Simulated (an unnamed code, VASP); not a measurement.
## Two plane-wave programs on Ir

```
CELL_PARAMETERS angstrom
0.00000 1.90609 1.90609
1.90609 0.00000 1.90609
1.90609 1.90609 0.00000
ATOMIC_POSITIONS crystal
Ir 0.00000 0.00000 0.00000
```

Alike in both runs: task single point; functional LDA; k mesh 14 × 14 × 14; no spin polarisation.

|  | VASP | unnamed code |
| --- | --- | --- |
| version | VASP 6.6.1 | unnamed code |
| potentials or method | VASP PAW LDA potentials, release 64 (Ir), cutoff 520 eV | plane waves (420 eV) with PAW, scalar-relativistic |
| occupations | methfessel-paxton of order 1, width 0.3 eV | cold, width 0.3 eV |
| valence electrons in the cell | 9 | 17 |

```csv
,VASP,unnamed code,unnamed code less VASP
pressure (GPa),2.4,-0.2,-2.56
```

LDA's correlation is that of Perdew and Zunger in VASP and of Perdew and Wang (1992) in the unnamed code. VASP's potentials hold 9 valence electrons a cell and the unnamed code's 17, so a difference there can come from the potentials and not from the codes.

Neither program's run includes spin-orbit coupling.

Time and hardware:

- unnamed code: 0.78 s of wall time on 2 threads of an Arm Neoverse V2, started by `dft run input.yaml --threads 2 --pin off --max-ram 5120MiB --backend cpu --events-out ev --progress --plain --runs-dir out`.

Each time is that of a single run on a shared host, so it is rough. A run may also have computed things that aren't shown. The unnamed code was a development build.
